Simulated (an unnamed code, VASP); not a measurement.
**La in VASP and in the unnamed code**

The input INCAR:

```
PREC = Accurate
ENCUT = 520
EDIFF = 1E-7
ISMEAR = -1
SIGMA = 0.1
LREAL = F
LASPH = T
NELM = 80
ALGO = Normal
ISIF = 2
LWAVE = F
LCHARG = F
GGA = RP
NBANDS = 12
```

The input KPOINTS:

```
Automatic mesh
0
Gamma
  12 12 12
```

File POSCAR:

```
La
1.0
   -2.2089972973      2.2089972973      2.2089972973
    2.2089972973     -2.2089972973      2.2089972973
    2.2089972973      2.2089972973     -2.2089972973
La
1
Direct
    0.0000000000      0.0000000000      0.0000000000
```

Input for the unnamed code:

```yaml
crystal:
  lattice:
    - [-2.2089972973, 2.2089972973, 2.2089972973]
    - [2.2089972973, -2.2089972973, 2.2089972973]
    - [2.2089972973, 2.2089972973, -2.2089972973]
  atoms:
    - { symbol: La, position: [0.0, 0.0, 0.0] }
hamiltonian:
  xc: rpbe
  pseudopotentials:
    kind: paw
    paw:
      La: "pseudopotentials/La.paw"
basis:
  ecutwfc: 420
  fft_grid_basis: typed
kpoints:
  mp_grid: { grid: [12, 12, 12], shift: [0, 0, 0] }
magnetization:
  spin_polarized: false
scf:
  occupations: { method: fermi_dirac, width: 0.1 }
  lower_state_search: "off"
output:
  stress: true
```

Alike in both runs: task single point; functional RPBE; k mesh 12 × 12 × 12; occupations fermi-dirac, width 0.1 eV; no spin polarisation.

|  | VASP | unnamed code |
| --- | --- | --- |
| version | VASP 6.6.1 | unnamed code |
| potentials or method | VASP PAW PBE potentials, release 64 (La) | plane waves (420 eV) with PAW, scalar-relativistic |
| plane-wave cutoff (eV) | 520 | 420 |
| valence electrons in the cell | 11 | 11 |

|  | VASP | unnamed code | unnamed code less VASP |
| --- | --- | --- | --- |
| pressure (GPa) | -1.7 | -1.7 | 0.00 |

VASP's potentials were made for PBE, not for RPBE.

Neither program's run includes spin-orbit coupling.

Cost of the runs:

- unnamed code: 1.1 s of wall time on 2 threads of an Arm Neoverse V1.

Each run was timed once on a shared host, so it is rough. A run may also have computed things that aren't shown. The unnamed code was a development build.
